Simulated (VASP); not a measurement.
Runs of VASP 6.6.1 on Li2Cd. The structure is that of space group Fd-3m (No. 227), or close to it. The cells are those of the table. The cell was generated, and may not be a known phase.

| task | cell | k mesh | cutoff (eV) | gap on the mesh (eV) | pressure (GPa) | relaxed volume (Å³/atom) |
| --- | --- | --- | --- | --- | --- | --- |
| relaxation of cell and atoms | relaxed from a = 5.343 Å, angles 60.0°, 6 atoms | 10 × 10 × 10 | 600 | none | 0.0 | (a) |
| single point | a = 5.343 Å, angles 60.0°, 6 atoms | 10 × 10 × 10 | 520 | none | - | - |
| relaxation of cell and atoms | relaxed from a = 5.530 Å, angles 60.0°, 6 atoms | 8 × 8 × 8 | 600 | none | 0.0 | 17.84 |
| single point | a = 5.530 Å, angles 60.0°, 6 atoms | 4 × 4 × 4 | 520 | none | - | - |
| single point | a = 5.343 Å, angles 60.0°, 6 atoms | 8 × 8 × 8 | 520 | none | - | - |

Alike in all rows: level PBE; potentials or basis VASP PAW PBE potentials, release 64 (Li_sv, Cd); no spin polarisation; smearing gaussian 0.1 eV.

Problem. Estimate the missing entries.

Solution. (a) 17.91.

Caveats: the cutoff is under 1.25 times the usual one of these potentials, so pressure, stress and relaxed cells hold a basis-set (Pulay) error.

A k mesh can miss the band edges, and the runs leave out spin-orbit coupling on Cd.

A gap of «none» marks levels without a gap at the run's occupations.

Wall times with 6 atoms in the input: PBE single point (3 runs), 40 s to 6.4 min each; PBE cell relaxation (2 runs), 22 to 28 min each. They ran on one MPI rank of Intel Xeon Platinum 8259CL (Skylake/Cascade Lake). Launch command: `mpirun -np 1 vasp_std > vasp.out`. Each time covers all that its run computed. The hosts were shared with other jobs, which can slow a run.
